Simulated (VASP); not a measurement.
A run of VASP 6.6.1 is set up as follows.

File INCAR:

```
  PREC = Accurate
  ENCUT = 400
  EDIFF = 1E-6
  ISMEAR = 0
  SIGMA = 0.04
  LREAL = F
  LASPH = T
  NELM = 120
  ALGO = Normal
  ISIF = 2
  LWAVE = F
  LCHARG = F
  LDIPOL = T
  IDIPOL = 3
  DIPOL = 0.5 0.5 0.369
  GGA = PS
  IVDW = 12
  NBANDS = 20
  GGA_COMPAT = F
  NELMDL = -8
```

The input KPOINTS:

```
regular mesh
0
Gamma
  12 12 1
```

POSCAR

```
Te2Mo
1.0
    3.4500125046      0.0000000000      0.0000000000
   -1.7250062523      2.9877984723      0.0000000000
    0.0000000000      0.0000000000     25.4600000000
Te Mo
2 1
Direct
    0.6666666667      0.3333333333      0.2976291378
    0.6666666667      0.3333333333      0.4399146431
    0.3333333333      0.6666666667      0.3687229335
```

Potentials or basis: VASP PAW PBE potentials, release 64 (Te, Mo_sv).

Run with:

```sh
$ cat potpaw_PBE.64/Te/POTCAR potpaw_PBE.64/Mo_sv/POTCAR > POTCAR
$ mpirun -np 1 vasp_std > vasp.out
```

Task: Estimate the dispersion energy per atom.

Result: -0.359 eV.

Task: Predict the largest force.

Result: 0.078 eV/Å.

Forces on the atoms (eV/Å):
```
Te   0.000  0.000 -0.078
Te   0.000  0.000  0.049
Mo   0.000  0.000  0.029
```

Caveat: the PAW data sets were made with another functional, which shifts forces and pressure a little.

Time and hardware: the PBEsol+D3(BJ) single point behind this (3 atoms in its input) needed 88 s of wall time on one MPI rank of Intel Xeon (Emerald Rapids). The host was shared with other jobs, which can slow a run.
